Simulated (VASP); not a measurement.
# LaH (P1) in VASP: single point with PBE

Aim: the single point of LaH with PBE.

Everything below comes from runs of VASP 6.6.1. Logs are shortened: lines on timing, memory, paths and dates and some standing lists are left out, and cuts for length are marked.

### Step 1. The cell of the first run

The typed cell holds 2 atoms: a = 4.200 Å, b = 4.200 Å, c = 4.200 Å, α = 90.00°, β = 90.00°, γ = 90.00°.

### Step 2. Single point, PBE

Input file INCAR:

```
SYSTEM = LaH
ALGO = Normal
EDIFF = 1E-6
ENCUT = 500
GGA = PE
GGA_COMPAT = .FALSE.
ISIF = 2
ISMEAR = -1
LASPH = .TRUE.
LCHARG = .FALSE.
LMAXMIX = 6
LREAL = .FALSE.
LWAVE = .FALSE.
NBANDS = 13
NELM = 200
PREC = Accurate
SIGMA = 0.3
```

Input file KPOINTS:

```
k-points
0
G
  1 1 1
  0 0 0
```

Input file POSCAR:

```
LaH
1.0
    4.2000000000      0.0000000000      0.0000000000
    0.0000000000      4.2000000000      0.0000000000
    0.0000000000      0.0000000000      4.2000000000
La H
1 1
Direct
    0.0000000000      0.0000000000      0.0000000000
    0.1792146107      0.1075287664      0.0806465748
```

Potentials or basis: VASP PAW PBE potentials, release 64 (La, H).

On the command line:

```
cat potpaw_PBE.64/La/POTCAR potpaw_PBE.64/H/POTCAR > POTCAR
mpirun -np 1 vasp_gam > vasp.out
```

OUTCAR:

```text
SYSTEM = LaH
   EDIFF = 1E-6
   ENCUT = 500
   GGA = PE
   ISIF = 2
   ISMEAR = -1
   LASPH = .TRUE.
   LREAL = .FALSE.
   NELM = 200
   PREC = Accurate

 ion  position               nearest neighbor table
   1  0.000  0.000  0.000-   2 0.94
   2  0.179  0.108  0.081-   1 0.94

 -----------------------------------------------------------------------------
|                                                                             |
|           W    W    AA    RRRRR   N    N  II  N    N   GGGG   !!!           |
|           W    W   A  A   R    R  NN   N  II  NN   N  G    G  !!!           |
|           W    W  A    A  R    R  N N  N  II  N N  N  G       !!!           |
|           W WW W  AAAAAA  RRRRR   N  N N  II  N  N N  G  GGG   !            |
|           WW  WW  A    A  R   R   N   NN  II  N   NN  G    G                |
|           W    W  A    A  R    R  N    N  II  N    N   GGGG   !!!           |
|                                                                             |
|     The distance between some ions is very small. Please check the          |
|     nearest-neighbor list in the OUTCAR file.                               |
|     I HOPE YOU KNOW WHAT YOU ARE DOING!                                     |
|                                                                             |
 -----------------------------------------------------------------------------

  LATTYP: Found a simple cubic cell.
 ALAT       =     4.2000000000

  Lattice vectors:

 A1 = (   4.2000000000,   0.0000000000,   0.0000000000)
 A2 = (   0.0000000000,   4.2000000000,   0.0000000000)
 A3 = (   0.0000000000,   0.0000000000,   4.2000000000)

Analysis of symmetry for initial positions (statically):
=====================================================================
 Subroutine PRICEL returns:
 Original cell was already a primitive cell.

 Routine SETGRP: Setting up the symmetry group for a
 simple cubic supercell.

 Subroutine GETGRP returns: Found  1 space group operations
 (whereof  1 operations were pure point group operations)
 out of a pool of 48 trial point group operations.

The static configuration has the point symmetry C_1 .

Analysis of symmetry for dynamics (positions and initial velocities):
=====================================================================
 Subroutine PRICEL returns:
 Original cell was already a primitive cell.

 Routine SETGRP: Setting up the symmetry group for a
 simple cubic supercell.

 Subroutine GETGRP returns: Found  1 space group operations
 (whereof  1 operations were pure point group operations)
 out of a pool of 48 trial point group operations.

The dynamic configuration has the point symmetry C_1 .

 Subroutine INISYM returns: Found  1 space group operations
 (whereof  1 operations are pure point group operations),
 and found     1 'primitive' translations

----------------------------------------------------------------------------------------

                                     Primitive cell

  volume of cell :      74.0880

  direct lattice vectors                    reciprocal lattice vectors
     4.200000000  0.000000000  0.000000000     0.238095238  0.000000000  0.000000000
     0.000000000  4.200000000  0.000000000     0.000000000  0.238095238  0.000000000
     0.000000000  0.000000000  4.200000000     0.000000000  0.000000000  0.238095238

  length of vectors
     4.200000000  4.200000000  4.200000000     0.238095238  0.238095238  0.238095238

  position of ions in fractional coordinates (direct lattice)
     0.000000000  0.000000000  0.000000000
     0.179214611  0.107528766  0.080646575

  ion indices of the primitive-cell ions
   primitive index   ion index
                 1           1
                 2           2

----------------------------------------------------------------------------------------

 KPOINTS: k-points

Automatic generation of k-mesh.
 Grid dimensions read from file:
 generate k-points for:    1    1    1

 Generating k-lattice:

  Cartesian coordinates                     Fractional coordinates (reciprocal lattice)
     0.238095238  0.000000000  0.000000000     1.000000000  0.000000000  0.000000000
     0.000000000  0.238095238  0.000000000     0.000000000  1.000000000  0.000000000
     0.000000000  0.000000000  0.238095238     0.000000000  0.000000000  1.000000000

  Length of vectors
     0.238095238  0.238095238  0.238095238

  Shift w.r.t. Gamma in fractional coordinates (k-lattice)
     0.000000000  0.000000000  0.000000000

 Subroutine IBZKPT returns following result:
 ===========================================

 Found      1 irreducible k-points:

 Following reciprocal coordinates:
            Coordinates               Weight
  0.000000  0.000000  0.000000      1.000000
   k-points           NKPTS =      1   k-points in BZ     NKDIM =      1   number of bands    NBANDS=     13
   number of dos      NEDOS =    301   number of ions     NIONS =      2
   total plane-waves  NPLWV =  32768
   dimension x,y,z NGX =    32 NGY =   32 NGZ =   32
   dimension x,y,z NGXF=    64 NGYF=   64 NGZF=   64
   ions per type =               1   1
   NGX,Y,Z   is equivalent  to a cutoff of  12.67, 12.67, 12.67 a.u.
   NGXF,Y,Z  is equivalent  to a cutoff of  25.33, 25.33, 25.33 a.u.
 SYSTEM =  LaH
   PREC   = accura    normal or accurate (medium, high low for compatibility)
   ISTART =      0    job   : 0-new  1-cont  2-samecut
   ICHARG =      2    charge: 1-file 2-atom 10-const
   ISPIN  =      1    spin polarized calculation?
   LNONCOLLINEAR =      F non collinear calculations
   LSORBIT =      F    spin-orbit coupling
   LASPH  =      T    aspherical Exc in radial PAW
   ENCUT  =  500.0 eV  36.75 Ry    6.06 a.u.   7.66  7.66  7.66*2*pi/ulx,y,z
   NELM   =    200;   NELMIN=  2; NELMDL= -5     # of ELM steps
   EDIFF  = 0.1E-05   stopping-criterion for ELM
   LREAL  =      F    real-space projection
   EDIFFG = 0.1E-04   stopping-criterion for IOM
   NSW    =      0    number of steps for IOM
   IBRION =     -1    ionic relax: 0-MD 1-quasi-New 2-CG
   NFREE  =      0    steps in history (QN), initial steepest desc. (CG)
   ISIF   =      2    stress and relaxation
   ISYM   =      2    0-nonsym 1-usesym 2-fastsym
   POTIM  = 0.5000    time-step for ionic-motion
   TEBEG  =    0.0;   TEEND  =   0.0 temperature during run
   PSTRESS=    0.0 pullay stress
   NELECT =      12.0000    total number of electrons
   NUPDOWN=      -1.0000    fix difference up-down
   EMIN   =  10.00;   EMAX   =-10.00  energy-range for DOS
   EFERMI =   0.00;   METHOD = LEGACY
   ISMEAR =    -1;   SIGMA  =   0.30  broadening in eV -4-tet -1-fermi 0-gaus
   EFERMI_NEDOS =   21; number of points for ismear=-14 and -15
   IALGO  =     38    algorithm
   IMIX   =      4    mixing-type and parameters
     AMIX     =   0.40;   BMIX     =  1.00
     AMIX_MAG =   1.60;   BMIX_MAG =  1.00
  volume/ion in A,a.u.               =      37.04       249.99
  Fermi-wavevector in a.u.,A,eV,Ry     =   0.892386  1.686365 10.835031  0.796352
  Thomas-Fermi vector in A             =   2.014328
   LORBIT       =      0    0 simple, 1 ext, 2 COOP (PROOUT), +10 PAW based schemes
   GGA     = PE    functional components
   LHFCALC =     F    Hartree Fock is set to
   AEXX    =    0.0000 exact exchange contribution
   IVDW    =     0    specifies the selected vdW correction
   LEPSILON=     F    determine dielectric tensor
   LRPA    =     F    only Hartree local field effects (RPA)
 non-spin polarized calculation
  energy-cutoff  :      500.00
  volume of cell :       74.09
 maximum number of plane-waves:       932
 NGX is ok and might be reduce to    30
   NGX = 15   NGY = 15   NGZ = 15

 number of electron      12.0000000 magnetization

 Free energy of the ion-electron system (eV)
  ---------------------------------------------------
  ext. energy  EPLUGINS =         0.00000000
  ---------------------------------------------------
  free energy    TOTEN  =        11.36030980 eV

  energy without entropy =       11.63493192  energy(sigma->0) =       11.49762086

 E-fermi :   1.4359     XC(G=0):  -7.1190

 val. band max:        0.4649649575   @ k =   0.0000   0.0000   0.0000
 cond. band min:       2.3679353209   @ k =   0.0000   0.0000   0.0000
 fundamental gap:      1.9029703635
 Fermi energy:         1.4359115637

 k-point     1 :       0.0000    0.0000    0.0000
  band No.  band energies     occupation
      1     -32.6918      2.00000
      2     -18.5402      2.00000
      3     -14.3803      2.00000
      4     -14.2980      2.00000
      5       0.1449      1.97332
      6       0.4650      1.92437
      7       2.3679      0.08566
      8       2.8751      0.01637
      9       4.3367      0.00013
     10       4.4254      0.00009
     11       4.8085      0.00003
     12       4.8205      0.00003
     13       4.9607      0.00002

------------------------ aborting loop because EDIFF is reached ----------------------------------------

  FORCE on cell =-STRESS in cart. coord.  units (eV):
  Direction    XX          YY          ZZ          XY          YZ          ZX
  --------------------------------------------------------------------------------------
  -------------------------------------------------------------------------------------
  Total       52.6446570     17.1022545      8.1777665     31.3435589     12.9329680     23.1598129
  in kB     1138.4579960    369.8418707    176.8468850    677.8147552    279.6796800    500.8385585
  external PRESSURE =     561.7155839 kB  Pullay stress =       0.0000000 kB

 VOLUME and BASIS-vectors are now :
 -----------------------------------------------------------------------------
  energy-cutoff  :      500.00
  volume of cell :       74.09
      direct lattice vectors                 reciprocal lattice vectors
     4.200000000  0.000000000  0.000000000     0.238095238  0.000000000  0.000000000
     0.000000000  4.200000000  0.000000000     0.000000000  0.238095238  0.000000000
     0.000000000  0.000000000  4.200000000     0.000000000  0.000000000  0.238095238

 POSITION                                       TOTAL-FORCE (eV/Angst)
 -----------------------------------------------------------------------------------
      0.00000      0.00000      0.00000       -72.427353    -39.446291    -28.932598
      0.75270      0.45162      0.33872        72.427353     39.446291     28.932598
 -----------------------------------------------------------------------------------
    total drift:                                0.000313     -0.000446      0.000322

  FREE ENERGIE OF THE ION-ELECTRON SYSTEM (eV)
  ---------------------------------------------------
  free  energy   TOTEN  =        11.3603098020 eV

  energy  without entropy=       11.6349319196  energy(sigma->0) =       11.49762086
```

Run time: 4.1 s. Hardware: 1 thread of AMD EPYC 9R45 (Zen 5), shared host; peak memory 0.14 GiB.

What came out:

| Item | Value |
| --- | --- |
| Free energy | 11.3603 eV |
| Pressure | 56.2 GPa |
| Largest force | 87.400 eV/Å |

Forces on the atoms (eV/Å):
```
La  -72.427 -39.446 -28.933
H    72.427  39.446  28.933
```

Stress tensor (GPa, compression positive):
```
113.85  67.78  50.08
 67.78  36.98  27.97
 50.08  27.97  17.68
```

Caveat: the k points lie up to 1.50 Å⁻¹ apart, too coarse for converged energies, forces and pressures; atoms lie so close that the PAW spheres overlap strongly, which falsifies energies and pressures; so wide a smearing shifts energies and pressures; spin-orbit coupling is left out, which moves the levels of the heavy elements; forces of over 1 eV/Å act on the atoms, so gaps and moduli don't describe the material at rest.
